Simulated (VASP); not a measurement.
# Ba4Ti4TeO11 (a cell with a defect) in VASP: relaxation of the atoms with PBE

Aim: the relaxation of the atoms of Ba4Ti4TeO11 (a cell with a defect) with PBE.

Everything below comes from runs of VASP 6.6.1. Logs are shortened: lines on timing, memory, paths and dates and some standing lists are left out, and cuts for length are marked.

**1. The cell of the first run**

The cell holds a defect, 20 atoms: a = 6.939 Å, b = 6.939 Å, c = 6.939 Å, α = 109.47°, β = 109.47°, γ = 109.47°.

**2. Relaxation of the atoms, PBE**

INCAR reads:

```
SYSTEM = Ba4Ti4TeO11
  PREC = Accurate
  ENCUT = 520
  EDIFF = 1E-6
  ISMEAR = -1
  SIGMA = 0.01
  LREAL = Auto
  LASPH = .True.
  NELM = 60
  ALGO = Normal
  ISIF = 2
  LWAVE = .False.
  LCHARG = .False.
  GGA = PE
  IBRION = 2
  NSW = 60
  EDIFFG = -0.03
  KPAR = 2
```

KPOINTS reads:

```
regular mesh
0
Gamma
  3 3 3
  0 0 0
```

POSCAR reads:

```
Ba4Ti4TeO11
1.0
   -4.0060000000      4.0060000000      4.0060000000
    4.0060000000     -4.0060000000      4.0060000000
    4.0060000000      4.0060000000     -4.0060000000
Ba Ti Te O
4 4 1 11
Direct
    0.5000000000      0.5000000000      0.5000000000
    0.0000000000      0.0000000000      0.5000000000
    0.0000000000      0.5000000000      0.0000000000
    0.5000000000      0.0000000000      0.0000000000
    0.0000000000      0.0000000000      0.0000000000
    0.5000000000      0.5000000000      0.0000000000
    0.5000000000      0.0000000000      0.5000000000
    0.0000000000      0.5000000000      0.5000000000
    0.0000000000      0.2500000000      0.2500000000
    0.5000000000      0.7500000000      0.2500000000
    0.5000000000      0.2500000000      0.7500000000
    0.0000000000      0.7500000000      0.7500000000
    0.2500000000      0.0000000000      0.2500000000
    0.7500000000      0.5000000000      0.2500000000
    0.7500000000      0.0000000000      0.7500000000
    0.2500000000      0.5000000000      0.7500000000
    0.2500000000      0.2500000000      0.0000000000
    0.7500000000      0.7500000000      0.0000000000
    0.7500000000      0.2500000000      0.5000000000
    0.2500000000      0.7500000000      0.5000000000
```

Potentials or basis: VASP PAW PBE potentials, release 64 (Ba_sv, Ti_sv, Te, O).

Run with:

```
cat potpaw_PBE.64/Ba_sv/POTCAR potpaw_PBE.64/Ti_sv/POTCAR potpaw_PBE.64/Te/POTCAR potpaw_PBE.64/O/POTCAR > POTCAR
mpirun -np 2 vasp_std > vasp.out
```

OUTCAR:

```text
SYSTEM = Ba4Ti4TeO11
   PREC = Accurate
   ENCUT = 520
   EDIFF = 1E-6
   ISMEAR = -1
   LREAL = Auto
   LASPH = .True.
   NELM = 60
   ISIF = 2
   GGA = PE
   IBRION = 2
   NSW = 60
   EDIFFG = -0.03

 ion  position               nearest neighbor table
   1  0.500  0.500  0.500-  10 2.83  11 2.83  12 2.83  14 2.83  15 2.83  16 2.83  18 2.83  19 2.83
                            20 2.83  17 2.83  13 2.83   9 2.83   5 3.47   6 3.47   6 3.47   7 3.47
   2  0.000  0.000  0.500-   9 2.83  11 2.83  12 2.83  13 2.83  15 2.83  16 2.83  17 2.83  19 2.83
                            20 2.83  18 2.83  14 2.83  10 2.83   5 3.47   5 3.47   6 3.47   8 3.47
   3  0.000  0.500  0.000-   9 2.83  10 2.83  12 2.83  13 2.83  14 2.83  16 2.83  17 2.83  18 2.83
                            20 2.83  19 2.83  15 2.83  11 2.83   5 3.47   8 3.47   6 3.47   5 3.47
   4  0.500  0.000  0.000-   9 2.83  10 2.83  11 2.83  13 2.83  14 2.83  15 2.83  17 2.83  18 2.83
                            19 2.83  20 2.83  16 2.83  12 2.83   5 3.47   7 3.47   6 3.47   6 3.47
   5  0.000  0.000  0.000-   9 2.00  12 2.00  13 2.00  15 2.00  17 2.00  18 2.00   3 3.47   4 3.47
                             1 3.47   2 3.47   2 3.47   3 3.47   4 3.47   1 3.47
   6  0.500  0.500  0.000-  10 2.00  11 2.00  14 2.00  16 2.00  17 2.00  18 2.00   3 3.47   4 3.47
                             1 3.47   2 3.47   1 3.47   4 3.47   3 3.47   2 3.47
   7  0.500  0.000  0.500-  10 2.00  11 2.00  13 2.00  15 2.00  19 2.00  20 2.00   3 3.47   4 3.47
                             1 3.47   2 3.47   4 3.47   1 3.47   2 3.47   3 3.47
   8  0.000  0.500  0.500-   9 2.00  12 2.00  14 2.00  16 2.00  19 2.00  20 2.00   3 3.47   4 3.47
                             1 3.47   2 3.47   3 3.47   2 3.47   1 3.47   4 3.47
   9  0.000  0.250  0.250-   5 2.00   8 2.00   3 2.83   1 2.83   2 2.83   4 2.83
  10  0.500  0.750  0.250-   6 2.00   7 2.00   4 2.83   1 2.83   2 2.83   3 2.83
  11  0.500  0.250  0.750-   6 2.00   7 2.00   4 2.83   1 2.83   3 2.83   2 2.83
  12  0.000  0.750  0.750-   5 2.00   8 2.00   4 2.83   2 2.83   3 2.83   1 2.83
  13  0.250  0.000  0.250-   5 2.00   7 2.00   4 2.83   1 2.83   2 2.83   3 2.83
  14  0.750  0.500  0.250-   6 2.00   8 2.00   3 2.83   1 2.83   2 2.83   4 2.83
  15  0.750  0.000  0.750-   5 2.00   7 2.00   4 2.83   2 2.83   3 2.83   1 2.83
  16  0.250  0.500  0.750-   6 2.00   8 2.00   4 2.83   1 2.83   3 2.83   2 2.83
  17  0.250  0.250  0.000-   5 2.00   6 2.00   4 2.83   1 2.83   3 2.83   2 2.83
  18  0.750  0.750  0.000-   5 2.00   6 2.00   4 2.83   2 2.83   3 2.83   1 2.83
  19  0.750  0.250  0.500-   7 2.00   8 2.00   3 2.83   1 2.83   2 2.83   4 2.83
  20  0.250  0.750  0.500-   7 2.00   8 2.00   4 2.83   1 2.83   2 2.83   3 2.83

  LATTYP: Found a body centered cubic cell.
 ALAT       =     8.0120000000

  Lattice vectors:

 A1 = (  -4.0060000000,   4.0060000000,   4.0060000000)
 A2 = (   4.0060000000,  -4.0060000000,   4.0060000000)
 A3 = (   4.0060000000,   4.0060000000,  -4.0060000000)

Analysis of symmetry for initial positions (statically):
=====================================================================
 Subroutine PRICEL returns:
 Original cell was already a primitive cell.

 Routine SETGRP: Setting up the symmetry group for a
 body centered cubic supercell.

 Subroutine GETGRP returns: Found 16 space group operations
 (whereof  8 operations were pure point group operations)
 out of a pool of 48 trial point group operations.

The static configuration has the point symmetry C_4v.
 The point group associated with its full space group is D_4h.

Analysis of symmetry for dynamics (positions and initial velocities):
=====================================================================
 Subroutine PRICEL returns:
 Original cell was already a primitive cell.

 Routine SETGRP: Setting up the symmetry group for a
 body centered cubic supercell.

 Subroutine GETGRP returns: Found 16 space group operations
 (whereof  8 operations were pure point group operations)
 out of a pool of 48 trial point group operations.

The dynamic configuration has the point symmetry C_4v.
 The point group associated with its full space group is D_4h.

 Subroutine INISYM returns: Found 16 space group operations
 (whereof  8 operations are pure point group operations),
 and found     1 'primitive' translations

----------------------------------------------------------------------------------------

                                     Primitive cell

  volume of cell :     257.1537

  direct lattice vectors                    reciprocal lattice vectors
    -4.006000000  4.006000000  4.006000000     0.000000000  0.124812781  0.124812781
     4.006000000 -4.006000000  4.006000000     0.124812781  0.000000000  0.124812781
     4.006000000  4.006000000 -4.006000000     0.124812781  0.124812781  0.000000000

  length of vectors
     6.938595535  6.938595535  6.938595535     0.176511927  0.176511927  0.176511927

  position of ions in fractional coordinates (direct lattice)
     0.500000000  0.500000000  0.500000000
     0.000000000  0.000000000  0.500000000
     0.000000000  0.500000000  0.000000000
     0.500000000  0.000000000  0.000000000
     0.000000000  0.000000000  0.000000000
     0.500000000  0.500000000  0.000000000
[... 12 lines left out ...]
     0.750000000  0.250000000  0.500000000
     0.250000000  0.750000000  0.500000000

  ion indices of the primitive-cell ions
   primitive index   ion index
                 1           1
                 2           2
                 3           3
                 4           4
                 5           5
                 6           6
[... 12 lines left out ...]
                19          19
                20          20

----------------------------------------------------------------------------------------

 KPOINTS: regular mesh

Automatic generation of k-mesh.
 Grid dimensions read from file:
 generate k-points for:    3    3    3

 Generating k-lattice:

  Cartesian coordinates                     Fractional coordinates (reciprocal lattice)
     0.000000000  0.041604260  0.041604260     0.333333333  0.000000000  0.000000000
     0.041604260  0.000000000  0.041604260     0.000000000  0.333333333  0.000000000
     0.041604260  0.041604260  0.000000000     0.000000000  0.000000000  0.333333333

  Length of vectors
     0.058837309  0.058837309  0.058837309

  Shift w.r.t. Gamma in fractional coordinates (k-lattice)
     0.000000000  0.000000000  0.000000000

 Subroutine IBZKPT returns following result:
 ===========================================

 Found      6 irreducible k-points:

 Following reciprocal coordinates:
            Coordinates               Weight
  0.000000  0.000000  0.000000      1.000000
  0.333333  0.000000  0.000000      4.000000
  0.000000  0.333333  0.000000      8.000000
  0.333333  0.333333  0.000000      8.000000
 -0.333333  0.333333  0.333333      2.000000
  0.333333 -0.333333  0.333333      4.000000
   k-points           NKPTS =      6   k-points in BZ     NKDIM =      6   number of bands    NBANDS=     96
   number of dos      NEDOS =    301   number of ions     NIONS =     20
   total plane-waves  NPLWV = 157464
   dimension x,y,z NGX =    54 NGY =   54 NGZ =   54
   dimension x,y,z NGXF=   108 NGYF=  108 NGZF=  108
   ions per type =               4   4   1  11
   NGX,Y,Z   is equivalent  to a cutoff of  12.94, 12.94, 12.94 a.u.
   NGXF,Y,Z  is equivalent  to a cutoff of  25.88, 25.88, 25.88 a.u.
 SYSTEM =  Ba4Ti4TeO11
   PREC   = accura    normal or accurate (medium, high low for compatibility)
   ISTART =      0    job   : 0-new  1-cont  2-samecut
   ICHARG =      2    charge: 1-file 2-atom 10-const
   ISPIN  =      1    spin polarized calculation?
   LNONCOLLINEAR =      F non collinear calculations
   LSORBIT =      F    spin-orbit coupling
   LASPH  =      T    aspherical Exc in radial PAW
   ENCUT  =  520.0 eV  38.22 Ry    6.18 a.u.  12.90 12.90 12.90*2*pi/ulx,y,z
   NELM   =     60;   NELMIN=  2; NELMDL= -5     # of ELM steps
   EDIFF  = 0.1E-05   stopping-criterion for ELM
   LREAL  =      T    real-space projection
   EDIFFG = -.3E-01   stopping-criterion for IOM
   NSW    =     60    number of steps for IOM
   IBRION =      2    ionic relax: 0-MD 1-quasi-New 2-CG
   NFREE  =      1    steps in history (QN), initial steepest desc. (CG)
   ISIF   =      2    stress and relaxation
   ISYM   =      2    0-nonsym 1-usesym 2-fastsym
   POTIM  = 0.5000    time-step for ionic-motion
   TEBEG  =    0.0;   TEEND  =   0.0 temperature during run
   PSTRESS=    0.0 pullay stress
   NELECT =     160.0000    total number of electrons
   NUPDOWN=      -1.0000    fix difference up-down
   EMIN   =  10.00;   EMAX   =-10.00  energy-range for DOS
   EFERMI =   0.00;   METHOD = LEGACY
   ISMEAR =    -1;   SIGMA  =   0.01  broadening in eV -4-tet -1-fermi 0-gaus
   EFERMI_NEDOS =   21; number of points for ismear=-14 and -15
   IALGO  =     38    algorithm
   IMIX   =      4    mixing-type and parameters
     AMIX     =   0.40;   BMIX     =  1.00
     AMIX_MAG =   1.60;   BMIX_MAG =  1.00
  volume/ion in A,a.u.               =      12.86        86.77
  Fermi-wavevector in a.u.,A,eV,Ry     =   1.397603  2.641087 26.576187  1.953295
  Thomas-Fermi vector in A             =   2.520843
   LORBIT       =      0    0 simple, 1 ext, 2 COOP (PROOUT), +10 PAW based schemes
   GGA     = PE    functional components
   LHFCALC =     F    Hartree Fock is set to
   AEXX    =    0.0000 exact exchange contribution
   IVDW    =     0    specifies the selected vdW correction
   LEPSILON=     F    determine dielectric tensor
   LRPA    =     F    only Hartree local field effects (RPA)
 conjugate gradient relaxation of ions
 non-spin polarized calculation
  energy-cutoff  :      520.00
  volume of cell :      257.15
 maximum number of plane-waves:      6939
 NGX is ok and might be reduce to    54

--------------------------------------- Ionic step        1  -------------------------------------------

 number of electron     159.9999905 magnetization

 Free energy of the ion-electron system (eV)
  ---------------------------------------------------
  ext. energy  EPLUGINS =         0.00000000
  ---------------------------------------------------
  free energy    TOTEN  =      -140.30674885 eV

  energy without entropy =     -140.30674885  energy(sigma->0) =     -140.30674885

------------------------ aborting loop because EDIFF is reached ----------------------------------------

  FORCE on cell =-STRESS in cart. coord.  units (eV):
  Direction    XX          YY          ZZ          XY          YZ          ZX
  --------------------------------------------------------------------------------------
  -------------------------------------------------------------------------------------
  Total       87.9337129     28.9843429     28.9843429     -0.0000000      0.0000000      0.0000000
  in kB      547.8645088    180.5848094    180.5848094     -0.0000000      0.0000000      0.0000000
  external PRESSURE =     303.0113759 kB  Pullay stress =       0.0000000 kB
[... 143 lines left out ...]
  FREE ENERGIE OF THE ION-ELECTRON SYSTEM (eV)
  ---------------------------------------------------
  free  energy   TOTEN  =      -143.8752204750 eV

  energy  without entropy=     -143.8752204750  energy(sigma->0) =     -143.87522048

[... ionic steps 4 to 11 ...]

--------------------------------------- Ionic step       12  -------------------------------------------

 number of electron     159.9999974 magnetization

------------------------ aborting loop because EDIFF is reached ----------------------------------------
[... 103 lines left out ...]
--------------------------------------- Ionic step       14  -------------------------------------------

 number of electron     159.9999971 magnetization

 Free energy of the ion-electron system (eV)
  ---------------------------------------------------
  ext. energy  EPLUGINS =         0.00000000
  ---------------------------------------------------
  free energy    TOTEN  =      -145.72878706 eV

  energy without entropy =     -145.72878706  energy(sigma->0) =     -145.72878706

 E-fermi :   6.2834     XC(G=0): -11.4927

 val. band max:        6.0656794006   @ k =   0.0000   0.0000   0.0000
 cond. band min:       6.4981591442   @ k =   0.0000   0.0000   0.0000
 fundamental gap:      0.4324797436
 Fermi energy:         6.2833577581

 k-point     1 :       0.0000    0.0000    0.0000
  band No.  band energies     occupation
      1     -51.5658      2.00000
      2     -51.5648      2.00000
      3     -51.4124      2.00000
      4     -51.4112      2.00000
      5     -28.1547      2.00000
      6     -28.0191      2.00000
[... 559 lines left out ...]
     91       8.9736      0.00000
     92       9.1456      0.00000
 [bands above 92 left out]

------------------------ aborting loop because EDIFF is reached ----------------------------------------

  FORCE on cell =-STRESS in cart. coord.  units (eV):
  Direction    XX          YY          ZZ          XY          YZ          ZX
  --------------------------------------------------------------------------------------
  -------------------------------------------------------------------------------------
  Total       68.6500714     28.6991279     28.6991279      0.0000000      0.0000000     -0.0000000
  in kB      427.7192037    178.8077985    178.8077985      0.0000000      0.0000000     -0.0000000
  external PRESSURE =     261.7782669 kB  Pullay stress =       0.0000000 kB
[... 35 lines left out ...]
  FREE ENERGIE OF THE ION-ELECTRON SYSTEM (eV)
  ---------------------------------------------------
  free  energy   TOTEN  =      -145.7287870611 eV

  energy  without entropy=     -145.7287870611  energy(sigma->0) =     -145.72878706

 reached required accuracy - stopping structural energy minimisation
```

Run time: 58 min. Hardware: 2 MPI ranks of AMD EPYC 7R43 (Zen 3), shared host; peak memory 0.45 GiB.

Results:

* Free energy: -145.7288 eV
* Pressure after relaxing: 26.2 GPa
* Largest force after relaxing: 0.017 eV/Å
* Band gap on the k mesh: 0.43 eV

Forces in eV/Å, atoms in the order of the input:
```
Ba   0.000 -0.002 -0.002
Ba   0.000 -0.002  0.002
Ba   0.000  0.002 -0.002
Ba   0.000  0.002  0.002
Ti   0.008  0.000  0.000
Ti   0.000  0.000  0.000
Ti   0.000  0.000  0.000
Ti  -0.008  0.000  0.000
Te   0.000  0.000  0.000
O    0.000  0.000  0.000
O    0.000  0.000  0.000
O    0.000  0.000  0.000
O   -0.010 -0.014  0.000
O    0.010  0.014  0.000
O   -0.010  0.014  0.000
O    0.010 -0.014  0.000
O   -0.010  0.000 -0.014
O   -0.010  0.000  0.014
O    0.010  0.000  0.014
O    0.010  0.000 -0.014
```

Stress tensor (GPa, compression positive):
```
42.77  0.00  0.00
 0.00 17.88  0.00
 0.00  0.00 17.88
```

Final structure:
```
Ba Ti Te O
1.0
    -4.00600    4.00600    4.00600
     4.00600   -4.00600    4.00600
     4.00600    4.00600   -4.00600
Ba Ti Te O
4 4 1 11
Direct
  0.52004 0.51002 0.51002
  0.00000 0.98998 0.51002
  0.00000 0.51002 0.98998
  0.47996 0.98998 0.98998
  0.00000 0.96861 0.96861
  0.50000 0.50000 0.00000
  0.50000 0.00000 0.50000
  0.00000 0.53139 0.53139
  0.00000 0.25000 0.25000
  0.50000 0.75000 0.25000
  0.50000 0.25000 0.75000
  0.00000 0.75000 0.75000
  0.25212 0.98415 0.23627
  0.74788 0.51585 0.26373
  0.74788 0.98415 0.73203
  0.25212 0.51585 0.76797
  0.25212 0.23627 0.98415
  0.74788 0.73203 0.98415
  0.74788 0.26373 0.51585
  0.25212 0.76797 0.51585
```

Caveat: spin-orbit coupling is left out, which moves the levels of the heavy elements.
